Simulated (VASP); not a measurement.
# NiO (Fm-3m) in VASP: further runs

Runs on NiO. Level: r2SCAN. Tasks: single point.

Everything below comes from runs of VASP 6.6.1. Logs are shortened: lines on timing, memory, paths and dates and some standing lists are left out, and cuts for length are marked.

**1. The cell of the first run**

Symmetry: Fm-3m, No. 225, cubic system. The conventional cell has a = 4.199 Å, b = 4.199 Å, c = 4.199 Å, α = 90.00°, β = 90.00°, γ = 90.00°. Within 2.8 Å of Ni (site symmetry m-3m) lie 6 O at 2.10 Å. Within 2.8 Å of O (site symmetry m-3m) lie 6 Ni at 2.10 Å.

**2. Single point, r2SCAN, collinear spin, zero start**

POSCAR

```
NiO
1.0
    0.0000000000      2.0993200000      2.0993200000
    2.0993200000      0.0000000000      2.0993200000
    2.0993200000      2.0993200000      0.0000000000
Ni O
1 1
Direct
    0.0000000000      0.0000000000      0.0000000000
    0.5000000000      0.5000000000      0.5000000000
```

INCAR.step1

```
SYSTEM = NiO
PREC = Accurate
ENCUT = 520
ISMEAR = -1
SIGMA = 0.02
LREAL = .FALSE.
LASPH = .TRUE.
NELM = 150
ISPIN = 2
MAGMOM = 0 0
NUPDOWN = 0.0
LMAXMIX = 4
NBANDS = 19
GGA = PE
ALGO = Normal
EDIFF = 1E-4
LWAVE = .TRUE.
LCHARG = .FALSE.
```

INCAR.step2

```
SYSTEM = NiO
PREC = Accurate
ENCUT = 520
EDIFF = 1E-6
ISMEAR = -1
SIGMA = 0.02
LREAL = .FALSE.
LASPH = .TRUE.
NELM = 150
ALGO = Normal
ISIF = 2
LWAVE = .FALSE.
LCHARG = .TRUE.
ISPIN = 2
MAGMOM = 0 0
LORBIT = 11
NUPDOWN = 0.0
LMAXMIX = 4
METAGGA = R2SCAN
LMIXTAU = .TRUE.
LELF = .TRUE.
LVHAR = .TRUE.
NBANDS = 19
ISTART = 1
```

KPOINTS

```
regular mesh
0
G
  9 9 9
  0 0 0
```

Potentials or basis: VASP PAW PBE potentials, release 64 (Ni, O).

On the command line:

```sh
$ cat potpaw_PBE.64/Ni/POTCAR potpaw_PBE.64/O/POTCAR > POTCAR
$ cp INCAR.step1 INCAR
$ mpirun -np 1 vasp_std > vasp.out
$ cp INCAR.step2 INCAR
$ mpirun -np 1 vasp_std > vasp.out
```

OUTCAR:

```text
SYSTEM = NiO
   PREC = Accurate
   ENCUT = 520
   EDIFF = 1E-6
   ISMEAR = -1
   LREAL = .FALSE.
   LASPH = .TRUE.
   NELM = 150
   ISIF = 2
   ISPIN = 2
   LORBIT = 11
   NUPDOWN = 0.0
   METAGGA = R2SCAN
   ISTART = 1

 ion  position               nearest neighbor table
   1  0.000  0.000  0.000-   2 2.10   2 2.10   2 2.10   2 2.10   2 2.10   2 2.10
   2  0.500  0.500  0.500-   1 2.10   1 2.10   1 2.10   1 2.10   1 2.10   1 2.10

  LATTYP: Found a face centered cubic cell.
 ALAT       =     4.1986400000

  Lattice vectors:

 A1 = (   0.0000000000,   2.0993200000,   2.0993200000)
 A2 = (   2.0993200000,   0.0000000000,   2.0993200000)
 A3 = (   2.0993200000,   2.0993200000,   0.0000000000)

Analysis of symmetry for initial positions (statically):
=====================================================================
 Subroutine PRICEL returns:
 Original cell was already a primitive cell.

 Routine SETGRP: Setting up the symmetry group for a
 face centered cubic supercell.

 Subroutine GETGRP returns: Found 48 space group operations
 (whereof 48 operations were pure point group operations)
 out of a pool of 48 trial point group operations.

The static configuration has the point symmetry O_h .

Analysis of symmetry for dynamics (positions and initial velocities):
=====================================================================
 Subroutine PRICEL returns:
 Original cell was already a primitive cell.

 Routine SETGRP: Setting up the symmetry group for a
 face centered cubic supercell.

 Subroutine GETGRP returns: Found 48 space group operations
 (whereof 48 operations were pure point group operations)
 out of a pool of 48 trial point group operations.

The dynamic configuration has the point symmetry O_h .

Analysis of structural, dynamic, and magnetic symmetry:
=====================================================================
 Subroutine PRICEL returns:
 Original cell was already a primitive cell.

 Routine SETGRP: Setting up the symmetry group for a
 face centered cubic supercell.

 Subroutine GETGRP returns: Found 48 space group operations
 (whereof 48 operations were pure point group operations)
 out of a pool of 48 trial point group operations.

The overall configuration has the point symmetry O_h .

 Subroutine INISYM returns: Found 48 space group operations
 (whereof 48 operations are pure point group operations),
 and found     1 'primitive' translations

----------------------------------------------------------------------------------------

                                     Primitive cell

  volume of cell :      18.5040

  direct lattice vectors                    reciprocal lattice vectors
     0.000000000  2.099320000  2.099320000    -0.238172361  0.238172361  0.238172361
     2.099320000  0.000000000  2.099320000     0.238172361 -0.238172361  0.238172361
     2.099320000  2.099320000  0.000000000     0.238172361  0.238172361 -0.238172361

  length of vectors
     2.968886816  2.968886816  2.968886816     0.412526629  0.412526629  0.412526629

  position of ions in fractional coordinates (direct lattice)
     0.000000000  0.000000000  0.000000000
     0.500000000  0.500000000  0.500000000

  ion indices of the primitive-cell ions
   primitive index   ion index
                 1           1
                 2           2

----------------------------------------------------------------------------------------

 KPOINTS: regular mesh

Automatic generation of k-mesh.
 Grid dimensions read from file:
 generate k-points for:    9    9    9

 Generating k-lattice:

  Cartesian coordinates                     Fractional coordinates (reciprocal lattice)
    -0.026463596  0.026463596  0.026463596     0.111111111  0.000000000  0.000000000
     0.026463596 -0.026463596  0.026463596     0.000000000  0.111111111  0.000000000
     0.026463596  0.026463596 -0.026463596     0.000000000  0.000000000  0.111111111

  Length of vectors
     0.045836292  0.045836292  0.045836292

  Shift w.r.t. Gamma in fractional coordinates (k-lattice)
     0.000000000  0.000000000  0.000000000

 Subroutine IBZKPT returns following result:
 ===========================================

 Found     35 irreducible k-points:

 Following reciprocal coordinates:
            Coordinates               Weight
  0.000000  0.000000  0.000000      1.000000
  0.111111  0.000000  0.000000      8.000000
  0.222222  0.000000  0.000000      8.000000
  0.333333  0.000000  0.000000      8.000000
  0.444444  0.000000  0.000000      8.000000
  0.111111  0.111111  0.000000      6.000000
[... 16 lines left out ...]
 -0.333333  0.333333  0.000000     12.000000
  0.444444  0.444444  0.000000      6.000000
 [... further k-points ...]
   k-points           NKPTS =     35   k-points in BZ     NKDIM =     35   number of bands    NBANDS=     19
   number of dos      NEDOS =    301   number of ions     NIONS =      2
   total plane-waves  NPLWV =  13824
   dimension x,y,z NGX =    24 NGY =   24 NGZ =   24
   dimension x,y,z NGXF=    48 NGYF=   48 NGZF=   48
   ions per type =               1   1
   NGX,Y,Z   is equivalent  to a cutoff of  13.44, 13.44, 13.44 a.u.
   NGXF,Y,Z  is equivalent  to a cutoff of  26.88, 26.88, 26.88 a.u.
 SYSTEM =  NiO
   PREC   = accura    normal or accurate (medium, high low for compatibility)
   ISTART =      1    job   : 0-new  1-cont  2-samecut
   ICHARG =      0    charge: 1-file 2-atom 10-const
   ISPIN  =      2    spin polarized calculation?
   LNONCOLLINEAR =      F non collinear calculations
   LSORBIT =      F    spin-orbit coupling
   LASPH  =      T    aspherical Exc in radial PAW
   ENCUT  =  520.0 eV  38.22 Ry    6.18 a.u.   5.52  5.52  5.52*2*pi/ulx,y,z
   NELM   =    150;   NELMIN=  2; NELMDL=  0     # of ELM steps
   EDIFF  = 0.1E-05   stopping-criterion for ELM
   LREAL  =      F    real-space projection
   EDIFFG = 0.1E-04   stopping-criterion for IOM
   NSW    =      0    number of steps for IOM
   IBRION =     -1    ionic relax: 0-MD 1-quasi-New 2-CG
   NFREE  =      0    steps in history (QN), initial steepest desc. (CG)
   ISIF   =      2    stress and relaxation
   ISYM   =      2    0-nonsym 1-usesym 2-fastsym
   POTIM  = 0.5000    time-step for ionic-motion
   TEBEG  =    0.0;   TEEND  =   0.0 temperature during run
   PSTRESS=    0.0 pullay stress
   NELECT =      16.0000    total number of electrons
   NUPDOWN=       0.0000    fix difference up-down
   EMIN   =  10.00;   EMAX   =-10.00  energy-range for DOS
   EFERMI =   0.00;   METHOD = LEGACY
   ISMEAR =    -1;   SIGMA  =   0.02  broadening in eV -4-tet -1-fermi 0-gaus
   EFERMI_NEDOS =   21; number of points for ismear=-14 and -15
   IALGO  =     38    algorithm
   IMIX   =      4    mixing-type and parameters
     AMIX     =   0.40;   BMIX     =  1.00
     AMIX_MAG =   1.60;   BMIX_MAG =  1.00
  volume/ion in A,a.u.               =       9.25        62.44
  Fermi-wavevector in a.u.,A,eV,Ry     =   1.559647  2.947305 33.096135  2.432497
  Thomas-Fermi vector in A             =   2.662974
   LORBIT       =     11    0 simple, 1 ext, 2 COOP (PROOUT), +10 PAW based schemes
   METAGGA = R2SCAN    functional components
   LHFCALC =     F    Hartree Fock is set to
   AEXX    =    0.0000 exact exchange contribution
   IVDW    =     0    specifies the selected vdW correction
   LEPSILON=     F    determine dielectric tensor
   LRPA    =     F    only Hartree local field effects (RPA)
 spin polarized calculation
  energy-cutoff  :      520.00
  volume of cell :       18.50
 maximum number of plane-waves:       531
 NGX is ok and might be reduce to    24
   NGX = 11   NGY = 11   NGZ = 11

 number of electron      16.0000010 magnetization       0.0000000

 number of electron      16.0000010 magnetization      -0.0000000

 Free energy of the ion-electron system (eV)
  ---------------------------------------------------
  ext. energy  EPLUGINS =         0.00000000
  ---------------------------------------------------
  free energy    TOTEN  =       -19.22369052 eV

  energy without entropy =      -19.22028739  energy(sigma->0) =      -19.22198896

 E-fermi :   7.5537     XC(G=0): -13.3102

 val. band max:        7.5453385468   @ k =  -0.3333   0.4444   0.1111
 cond. band min:       7.5563006862   @ k =   0.3333   0.1111   0.0000
 fundamental gap:      0.0109621394
 Fermi energy:         7.5536883426

 spin component 1

 k-point     1 :       0.0000    0.0000    0.0000
  band No.  band energies     occupation
      1     -13.9525      1.00000
      2       4.2396      1.00000
      3       4.2396      1.00000
      4       4.2396      1.00000
      5       5.3698      1.00000
      6       5.3698      1.00000
[... 11 lines left out ...]
     18      34.3931      0.00000
     19      34.3932      0.00000
[... 485 lines left out ...]
 k-point    24 :       0.4444    0.4444    0.0000
  band No.  band energies     occupation
      1     -12.6634      1.00000
      2       0.4317      1.00000
      3       2.9757      1.00000
      4       2.9757      1.00000
      5       4.5195      1.00000
      6       6.3921      1.00000
[... 11 lines left out ...]
     18      40.9986      0.00000
     19      42.4473      0.00000

 [... further k-points ...]

 spin component 2

 k-point     1 :       0.0000    0.0000    0.0000
  band No.  band energies     occupation
      1     -13.9525      1.00000
      2       4.2396      1.00000
      3       4.2396      1.00000
      4       4.2396      1.00000
      5       5.3698      1.00000
      6       5.3698      1.00000
[... 11 lines left out ...]
     18      34.3931      0.00000
     19      34.3932      0.00000
[... 485 lines left out ...]
 k-point    24 :       0.4444    0.4444    0.0000
  band No.  band energies     occupation
      1     -12.6634      1.00000
      2       0.4317      1.00000
      3       2.9757      1.00000
      4       2.9757      1.00000
      5       4.5195      1.00000
      6       6.3921      1.00000
[... 11 lines left out ...]
     18      40.9986      0.00000
     19      42.4473      0.00000

 [... further k-points ...]
[... 5 lines left out ...]
  --------------------------------------------------------------------------------------
  -------------------------------------------------------------------------------------
  Total       -1.4961431     -1.4961431     -1.4961431      0.0000000      0.0000000      0.0000000
  in kB     -129.5441448   -129.5441448   -129.5441448      0.0000000      0.0000000      0.0000000
  external PRESSURE =    -129.5441448 kB  Pullay stress =       0.0000000 kB

 VOLUME and BASIS-vectors are now :
 -----------------------------------------------------------------------------
  energy-cutoff  :      520.00
  volume of cell :       18.50
      direct lattice vectors                 reciprocal lattice vectors
     0.000000000  2.099320000  2.099320000    -0.238172361  0.238172361  0.238172361
     2.099320000  0.000000000  2.099320000     0.238172361 -0.238172361  0.238172361
     2.099320000  2.099320000  0.000000000     0.238172361  0.238172361 -0.238172361

 POSITION                                       TOTAL-FORCE (eV/Angst)
 -----------------------------------------------------------------------------------
      0.00000      0.00000      0.00000        -0.000000      0.000000     -0.000000
      2.09932      2.09932      2.09932         0.000000     -0.000000      0.000000
 -----------------------------------------------------------------------------------
    total drift:                                0.000000     -0.000000     -0.000000

  FREE ENERGIE OF THE ION-ELECTRON SYSTEM (eV)
  ---------------------------------------------------
  free  energy   TOTEN  =       -19.2236905164 eV

  energy  without entropy=      -19.2202873942  energy(sigma->0) =      -19.22198896

 total charge

# of ion       s       p       d       tot
------------------------------------------
    1        0.315   0.377   8.333   9.025
    2        1.575   3.389   0.000   4.964
--------------------------------------------------
tot          1.890   3.766   8.333  13.990

 magnetization (x)

# of ion       s       p       d       tot
------------------------------------------
    1       -0.000  -0.000  -0.000  -0.000
    2       -0.000  -0.000   0.000  -0.000
--------------------------------------------------
tot         -0.000  -0.000  -0.000  -0.000
```

Run time: 33 s. Hardware: 1 thread of Intel Xeon 6975P-C (Granite Rapids), shared host; peak memory 0.17 GiB.

What came out:

```
Free energy                                           : -19.2237 eV
Pressure                                              : -13.0 GPa
Net moment                                            : 0.00 μB per cell
Valence electrons inside the program's atomic spheres : Ni 9.03; O 4.96
```

Caveat: the PAW data sets were made with another functional, which shifts forces and pressure a little; the total moment is fixed, so each spin has its own Fermi level.

**3. Single point, r2SCAN, collinear spin, ferromagnetic start**

POSCAR is that of step 2.

INCAR.step1

```
ALGO     = Normal         # electronic algorithm
EDIFF    = 1E-4           # SCF threshold, eV
ENCUT    = 520            # plane-wave cutoff, eV
GGA      = PE             # functional
ISMEAR   = -1             # smearing method
ISPIN    = 2              # spin polarisation
LASPH    = T              # aspherical terms in the spheres
LCHARG   = F              # write CHGCAR
LMAXMIX  = 4              # l up to which the mixer works
LREAL    = F              # projectors in reciprocal space
LWAVE    = T              # write WAVECAR
MAGMOM   = 2 0            # initial moments
NBANDS   = 19             # bands
NELM     = 150            # most SCF steps
PREC     = Accurate       # precision mode
SIGMA    = 0.02           # smearing width, eV
```

INCAR.step2

```
ALGO     = Normal         # electronic algorithm
EDIFF    = 1E-6           # SCF threshold, eV
ENCUT    = 520            # plane-wave cutoff, eV
ISIF     = 2              # what is computed and relaxed
ISMEAR   = -1             # smearing method
ISPIN    = 2              # spin polarisation
ISTART   = 1            
LASPH    = T              # aspherical terms in the spheres
LCHARG   = T              # write CHGCAR
LELF     = T              # ELF
LMAXMIX  = 4              # l up to which the mixer works
LMIXTAU  = T            
LORBIT   = 11             # projections on sites
LREAL    = F              # projectors in reciprocal space
LVHAR    = T            
LWAVE    = F              # write WAVECAR
MAGMOM   = 2 0            # initial moments
METAGGA  = R2SCAN         # meta-GGA
NBANDS   = 19             # bands
NELM     = 150            # most SCF steps
PREC     = Accurate       # precision mode
SIGMA    = 0.02           # smearing width, eV
```

KPOINTS

```
k-points
0
Gamma
  9 9 9
```

Potentials or basis: VASP PAW PBE potentials, release 64 (Ni, O).

On the command line:

```sh
$ cat potpaw_PBE.64/Ni/POTCAR potpaw_PBE.64/O/POTCAR > POTCAR
$ cp INCAR.step1 INCAR
$ mpirun -np 1 vasp_std > vasp.out
$ cp INCAR.step2 INCAR
$ mpirun -np 1 vasp_std > vasp.out
```

It took 35 s on 1 thread of Intel Xeon 6975P-C (Granite Rapids), shared host; peak memory 0.17 GiB.

The run converged. Its results:

```
Free energy                                           : -20.1105 eV
Pressure                                              : -1.4 GPa
Band gap on the k mesh                                : 0.82 eV, indirect (least direct gap 1.65 eV)
Net moment                                            : 2.00 μB per cell
Site moments                                          : Ni +1.69; O +0.28 μB
Valence electrons inside the program's atomic spheres : Ni 8.90; O 5.04
```

Levels at points of the mesh, in eV from the valence-band top:
Spin up:
```tsv
k point	band 7	band 8	band 9	band 10	band 11	band 12
(0.00, 0.00, 0.00)	-2.65	-2.65	-2.65	2.18	18.84	19.63
```
Spin down:
```csv
k point,band 5,band 6,band 7,band 8,band 9,band 10
"(0.00, 0.00, 0.00)",-1.97,-1.97,-1.97,0.82,0.82,2.73
```

Caveat: the PAW data sets were made with another functional, which shifts forces and pressure a little; a cell with one magnetic atom can't hold antiferromagnetic order, which such compounds often take. r2SCAN opens gaps a little over a GGA but as a rule still falls short of measured ones.

**4. Single point, r2SCAN, collinear spin, ferromagnetic start**

POSCAR is that of step 3.

INCAR.step1

```
SYSTEM = NiO
PREC = Accurate
ENCUT = 520
ISMEAR = -1
SIGMA = 0.02
LREAL = .FALSE.
LASPH = .TRUE.
NELM = 150
ISPIN = 2
MAGMOM = 4 0
NUPDOWN = 4.0
LMAXMIX = 4
NBANDS = 19
GGA = PE
ALGO = Normal
EDIFF = 1E-4
LWAVE = .TRUE.
LCHARG = .FALSE.
```

INCAR.step2

```
SYSTEM = NiO
PREC = Accurate
ENCUT = 520
EDIFF = 1E-6
ISMEAR = -1
SIGMA = 0.02
LREAL = .FALSE.
LASPH = .TRUE.
NELM = 150
ALGO = Normal
ISIF = 2
LWAVE = .FALSE.
LCHARG = .TRUE.
ISPIN = 2
MAGMOM = 4 0
LORBIT = 11
NUPDOWN = 4.0
LMAXMIX = 4
METAGGA = R2SCAN
LMIXTAU = .TRUE.
LELF = .TRUE.
LVHAR = .TRUE.
NBANDS = 19
ISTART = 1
```

KPOINTS

```
regular mesh
0
G
  9 9 9
  0 0 0
```

On the command line:

```sh
$ cat potpaw_PBE.64/Ni/POTCAR potpaw_PBE.64/O/POTCAR > POTCAR
$ cp INCAR.step1 INCAR
$ mpirun -np 1 vasp_std > vasp.out
$ cp INCAR.step2 INCAR
$ mpirun -np 1 vasp_std > vasp.out
```

It took 35 s on 1 thread of Intel Xeon 6975P-C (Granite Rapids), shared host; peak memory 0.16 GiB.

It converged, with:

| Property | Result |
| --- | --- |
| Free energy | -12.0273 eV |
| Pressure | 59.9 GPa |
| Net moment | 4.00 μB per cell |
| Site moments | Ni +2.56; O +1.05 μB |
| Valence electrons inside the program's atomic spheres | Ni 8.88; O 4.93 |

Caveat: the PAW data sets were made with another functional, which shifts forces and pressure a little; the total moment is fixed, so each spin has its own Fermi level; a cell with one magnetic atom can't hold antiferromagnetic order, which such compounds often take.

[end of part 1 of 2]
